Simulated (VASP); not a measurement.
# LiMo2 (R-3m) in VASP: single point with PBE

Aim: the single point of LiMo2 with PBE.

Program: VASP 6.6.1. These are calculated values, not measurements. Logs are shortened: lines on timing, memory, paths and dates and some standing lists are left out, and cuts for length are marked.

## Step 1: The cell of the first run

The structure is trigonal, space group R-3m (No. 166). The conventional cell has a = 3.077 Å, b = 3.077 Å, c = 19.498 Å, α = 90.00°, β = 90.00°, γ = 120.00°. Li (site symmetry -3m) has 6 Mo at 2.99 Å and 6 Li at 3.08 Å within 3.9 Å. Mo (site symmetry 3m) has 9 Mo at 2.45 to 3.08 Å and 3 Li at 2.99 Å within 3.2 Å.

## Step 2: Single point, PBE

INCAR reads:

```
SYSTEM = LiMo2
PREC = Accurate ; ENCUT = 520
EDIFF = 1E-6 ; ISMEAR = 0
SIGMA = 0.1 ; LREAL = .FALSE.
LASPH = .TRUE. ; NELM = 60
ALGO = Fast ; ISIF = 2
LWAVE = .FALSE. ; LCHARG = .FALSE.
GGA = PE ; NBANDS = 22
```

KPOINTS reads:

```
Automatic mesh
0
G
  18 18 18
  0 0 0
```

POSCAR reads:

```
LiMo2
1.0
    1.5382506078      0.8881094025      6.4992144006
   -1.5382506078      0.8881094025      6.4992144006
    0.0000000000     -1.7762188050      6.4992144006
Li Mo
1 2
Direct
    0.0000000000      0.0000000000      0.0000000000
    0.7899858071      0.7899858071      0.7899858071
    0.2100141929      0.2100141929      0.2100141929
```

Potentials or basis: VASP PAW PBE potentials, release 64 (Li_sv, Mo_sv).

Run with:

```sh
> cat potpaw_PBE.64/Li_sv/POTCAR potpaw_PBE.64/Mo_sv/POTCAR > POTCAR
> mpirun -np 1 vasp_std > vasp.out
```

OUTCAR:

```text
SYSTEM = LiMo2
   PREC = Accurate
   ENCUT = 520
   EDIFF = 1E-6
   ISMEAR = 0
   LREAL = .FALSE.
   LASPH = .TRUE.
   NELM = 60
   ISIF = 2
   GGA = PE

 ion  position               nearest neighbor table
   1  0.000  0.000  0.000-   2 2.99   2 2.99   3 2.99   3 2.99   2 2.99   3 2.99
   2  0.790  0.790  0.790-   3 2.45   3 2.45   3 2.45   1 2.99   1 2.99   1 2.99
   3  0.210  0.210  0.210-   2 2.45   2 2.45   2 2.45   1 2.99   1 2.99   1 2.99

  LATTYP: Found a trigonal (rhomboedric) cell.
 ALAT       =     6.7375619528
 COS(alpha) =     0.8957493808

  Lattice vectors:

 A1 = (   1.5382506078,   0.8881094025,   6.4992144006)
 A2 = (  -1.5382506078,   0.8881094025,   6.4992144006)
 A3 = (   0.0000000000,  -1.7762188050,   6.4992144006)

Analysis of symmetry for initial positions (statically):
=====================================================================
 Subroutine PRICEL returns:
 Original cell was already a primitive cell.

 Routine SETGRP: Setting up the symmetry group for a
 trigonal (rhombohedral) supercell.

 Subroutine GETGRP returns: Found 12 space group operations
 (whereof 12 operations were pure point group operations)
 out of a pool of 12 trial point group operations.

The static configuration has the point symmetry D_3d.

Analysis of symmetry for dynamics (positions and initial velocities):
=====================================================================
 Subroutine PRICEL returns:
 Original cell was already a primitive cell.

 Routine SETGRP: Setting up the symmetry group for a
 trigonal (rhombohedral) supercell.

 Subroutine GETGRP returns: Found 12 space group operations
 (whereof 12 operations were pure point group operations)
 out of a pool of 12 trial point group operations.

The dynamic configuration has the point symmetry D_3d.

 Subroutine INISYM returns: Found 12 space group operations
 (whereof 12 operations are pure point group operations),
 and found     1 'primitive' translations

----------------------------------------------------------------------------------------

                                     Primitive cell

  volume of cell :      53.2728

  direct lattice vectors                    reciprocal lattice vectors
     1.538250608  0.888109403  6.499214401     0.325044565  0.187664567  0.051288250
    -1.538250608  0.888109403  6.499214401    -0.325044565  0.187664567  0.051288250
     0.000000000 -1.776218805  6.499214401     0.000000000 -0.375329134  0.051288250

  length of vectors
     6.737561953  6.737561953  6.737561953     0.378817164  0.378817164  0.378817164

  position of ions in fractional coordinates (direct lattice)
     0.000000000  0.000000000  0.000000000
     0.789985807  0.789985807  0.789985807
     0.210014193  0.210014193  0.210014193

  ion indices of the primitive-cell ions
   primitive index   ion index
                 1           1
                 2           2
                 3           3

----------------------------------------------------------------------------------------

 KPOINTS: Automatic mesh

Automatic generation of k-mesh.
 Grid dimensions read from file:
 generate k-points for:   18   18   18

 Generating k-lattice:

  Cartesian coordinates                     Fractional coordinates (reciprocal lattice)
     0.018058031  0.010425809  0.002849347     0.055555556  0.000000000  0.000000000
    -0.018058031  0.010425809  0.002849347     0.000000000  0.055555556  0.000000000
     0.000000000 -0.020851619  0.002849347     0.000000000  0.000000000  0.055555556

  Length of vectors
     0.021045398  0.021045398  0.021045398

  Shift w.r.t. Gamma in fractional coordinates (k-lattice)
     0.000000000  0.000000000  0.000000000

 Subroutine IBZKPT returns following result:
 ===========================================

 Found    580 irreducible k-points:

 Following reciprocal coordinates:
            Coordinates               Weight
  0.000000  0.000000  0.000000      1.000000
  0.055556  0.000000  0.000000      6.000000
  0.111111  0.000000  0.000000      6.000000
  0.166667  0.000000 -0.000000      6.000000
  0.222222  0.000000  0.000000      6.000000
  0.277778  0.000000  0.000000      6.000000
[... 16 lines left out ...]
 -0.277778  0.055556 -0.000000     12.000000
 -0.222222  0.055556  0.000000     12.000000
 [... further k-points ...]
   k-points           NKPTS =    580   k-points in BZ     NKDIM =    580   number of bands    NBANDS=     22
   number of dos      NEDOS =    301   number of ions     NIONS =      3
   total plane-waves  NPLWV = 125000
   dimension x,y,z NGX =    50 NGY =   50 NGZ =   50
   dimension x,y,z NGXF=   100 NGYF=  100 NGZF=  100
   ions per type =               1   2
   NGX,Y,Z   is equivalent  to a cutoff of  12.34, 12.34, 12.34 a.u.
   NGXF,Y,Z  is equivalent  to a cutoff of  24.67, 24.67, 24.67 a.u.
 SYSTEM =  LiMo2
   PREC   = accura    normal or accurate (medium, high low for compatibility)
   ISTART =      0    job   : 0-new  1-cont  2-samecut
   ICHARG =      2    charge: 1-file 2-atom 10-const
   ISPIN  =      1    spin polarized calculation?
   LNONCOLLINEAR =      F non collinear calculations
   LSORBIT =      F    spin-orbit coupling
   LASPH  =      T    aspherical Exc in radial PAW
   ENCUT  =  520.0 eV  38.22 Ry    6.18 a.u.  12.53 12.53 12.53*2*pi/ulx,y,z
   NELM   =     60;   NELMIN=  2; NELMDL= -5     # of ELM steps
   EDIFF  = 0.1E-05   stopping-criterion for ELM
   LREAL  =      F    real-space projection
   EDIFFG = 0.1E-04   stopping-criterion for IOM
   NSW    =      0    number of steps for IOM
   IBRION =     -1    ionic relax: 0-MD 1-quasi-New 2-CG
   NFREE  =      0    steps in history (QN), initial steepest desc. (CG)
   ISIF   =      2    stress and relaxation
   ISYM   =      2    0-nonsym 1-usesym 2-fastsym
   POTIM  = 0.5000    time-step for ionic-motion
   TEBEG  =    0.0;   TEEND  =   0.0 temperature during run
   PSTRESS=    0.0 pullay stress
   NELECT =      31.0000    total number of electrons
   NUPDOWN=      -1.0000    fix difference up-down
   EMIN   =  10.00;   EMAX   =-10.00  energy-range for DOS
   EFERMI =   0.00;   METHOD = LEGACY
   ISMEAR =     0;   SIGMA  =   0.10  broadening in eV -4-tet -1-fermi 0-gaus
   EFERMI_NEDOS =   21; number of points for ismear=-14 and -15
   IALGO  =     68    algorithm
   IMIX   =      4    mixing-type and parameters
     AMIX     =   0.40;   BMIX     =  1.00
     AMIX_MAG =   1.60;   BMIX_MAG =  1.00
  volume/ion in A,a.u.               =      17.76       119.83
  Fermi-wavevector in a.u.,A,eV,Ry     =   1.366764  2.582809 25.416276  1.868044
  Thomas-Fermi vector in A             =   2.492876
   LORBIT       =      0    0 simple, 1 ext, 2 COOP (PROOUT), +10 PAW based schemes
   GGA     = PE    functional components
   LHFCALC =     F    Hartree Fock is set to
   AEXX    =    0.0000 exact exchange contribution
   IVDW    =     0    specifies the selected vdW correction
   LEPSILON=     F    determine dielectric tensor
   LRPA    =     F    only Hartree local field effects (RPA)
 non-spin polarized calculation
 RMM-DIIS sequential band-by-band and
 Gauss-broadening in eV      SIGMA  =   0.10
  energy-cutoff  :      520.00
  volume of cell :       53.27
 maximum number of plane-waves:      1454
   NGX = 25   NGY = 25   NGZ = 25

 number of electron      30.9999996 magnetization

 Free energy of the ion-electron system (eV)
  ---------------------------------------------------
  ext. energy  EPLUGINS =         0.00000000
  ---------------------------------------------------
  free energy    TOTEN  =       -22.20974010 eV

  energy without entropy =      -22.20263249  energy(sigma->0) =      -22.20618629

 E-fermi :   7.2265     XC(G=0): -10.8187

 val. band max:        7.2225151508   @ k =  -0.3889  -0.3889   0.2778
 cond. band min:       7.2282268418   @ k =   0.2222   0.1111   0.0556
 fundamental gap:      0.0057116910
 Fermi energy:         7.2264995796

 k-point     1 :       0.0000    0.0000    0.0000
  band No.  band energies     occupation
      1     -53.8013      2.00000
      2     -53.2655      2.00000
      3     -38.4855      2.00000
      4     -28.3798      2.00000
      5     -27.7007      2.00000
      6     -27.7007      2.00000
[... 14 lines left out ...]
     21      10.9912      0.00000
     22      10.9912      0.00000

 k-point     2 :       0.0556    0.0000    0.0000
  band No.  band energies     occupation
      1     -53.7961      2.00000
      2     -53.2675      2.00000
      3     -38.4852      2.00000
      4     -28.3790      2.00000
      5     -27.7312      2.00000
      6     -27.7091      2.00000
[... 14 lines left out ...]
     21      11.0125      0.00000
     22      11.3281      0.00000

 k-point     3 :       0.1111    0.0000    0.0000
  band No.  band energies     occupation
      1     -53.7809      2.00000
      2     -53.2734      2.00000
      3     -38.4842      2.00000
      4     -28.3775      2.00000
      5     -27.8124      2.00000
      6     -27.7329      2.00000
[... 14 lines left out ...]
     21      11.0603      0.00000
     22      11.7408      0.00000

 k-point     4 :       0.1667    0.0000   -0.0000
  band No.  band energies     occupation
      1     -53.7565      2.00000
      2     -53.2835      2.00000
      3     -38.4826      2.00000
      4     -28.3777      2.00000
      5     -27.9234      2.00000
      6     -27.7679      2.00000
[... 14 lines left out ...]
     21      11.0995      0.00000
     22      12.0107      0.00000

 k-point     5 :       0.2222    0.0000    0.0000
  band No.  band energies     occupation
      1     -53.7247      2.00000
      2     -53.2978      2.00000
      3     -38.4807      2.00000
      4     -28.3828      2.00000
      5     -28.0454      2.00000
      6     -27.8091      2.00000
[... 417 lines left out ...]
 k-point    22 :      -0.3333    0.0556   -0.0000
  band No.  band energies     occupation
      1     -53.6258      2.00000
      2     -53.3517      2.00000
      3     -38.4757      2.00000
      4     -28.4268      2.00000
      5     -28.3010      2.00000
      6     -27.9213      2.00000
[... 14 lines left out ...]
     21      11.1147      0.00000
     22      11.7894      0.00000

 k-point    23 :      -0.2778    0.0556   -0.0000
  band No.  band energies     occupation
      1     -53.6649      2.00000
      2     -53.3285      2.00000
      3     -38.4774      2.00000
      4     -28.4042      2.00000
      5     -28.2156      2.00000
      6     -27.8865      2.00000
[... 14 lines left out ...]
     21      11.1058      0.00000
     22      11.9250      0.00000

 k-point    24 :      -0.2222    0.0556    0.0000
  band No.  band energies     occupation
      1     -53.7035      2.00000
      2     -53.3081      2.00000
      3     -38.4794      2.00000
      4     -28.3884      2.00000
      5     -28.1083      2.00000
      6     -27.8449      2.00000
[... 14 lines left out ...]
     21      11.1377      0.00000
     22      12.0799      0.00000

 [... further k-points ...]

------------------------ aborting loop because EDIFF is reached ----------------------------------------

  FORCE on cell =-STRESS in cart. coord.  units (eV):
  Direction    XX          YY          ZZ          XY          YZ          ZX
  --------------------------------------------------------------------------------------
  -------------------------------------------------------------------------------------
  Total        0.1258242      0.1258242      0.1704717      0.0000000      0.0000000      0.0000000
  in kB        3.7841563      3.7841563      5.1269275      0.0000000      0.0000000      0.0000000
  external PRESSURE =       4.2317467 kB  Pullay stress =       0.0000000 kB

 VOLUME and BASIS-vectors are now :
 -----------------------------------------------------------------------------
  energy-cutoff  :      520.00
  volume of cell :       53.27
      direct lattice vectors                 reciprocal lattice vectors
     1.538250608  0.888109403  6.499214401     0.325044565  0.187664567  0.051288250
    -1.538250608  0.888109403  6.499214401    -0.325044565  0.187664567  0.051288250
     0.000000000 -1.776218805  6.499214401     0.000000000 -0.375329134  0.051288250

 POSITION                                       TOTAL-FORCE (eV/Angst)
 -----------------------------------------------------------------------------------
      0.00000      0.00000      0.00000         0.000000      0.000000      0.000000
      0.00000      0.00000     15.40286         0.000000     -0.000000     -0.097617
      0.00000      0.00000      4.09478         0.000000     -0.000000      0.097617
 -----------------------------------------------------------------------------------
    total drift:                               -0.000000      0.000000     -0.000000

  FREE ENERGIE OF THE ION-ELECTRON SYSTEM (eV)
  ---------------------------------------------------
  free  energy   TOTEN  =       -22.2097400955 eV

  energy  without entropy=      -22.2026324870  energy(sigma->0) =      -22.20618629
```

Run time: 35 min. Hardware: 1 thread of Intel Xeon 6975P-C (Granite Rapids), shared host; peak memory 0.78 GiB.

What came out:

- Free energy: -22.2097 eV
- Largest force: 0.098 eV/Å
- Band gap on the k mesh: zero (an odd number of electrons rules out a gap without spin polarisation)

Forces on the atoms (eV/Å):
```
Li   0.000  0.000  0.000
Mo   0.000  0.000 -0.098
Mo   0.000  0.000  0.098
```

Caveat: the cutoff is under 1.25 times the usual one of these potentials, so pressure, stress and relaxed cells hold a basis-set (Pulay) error.
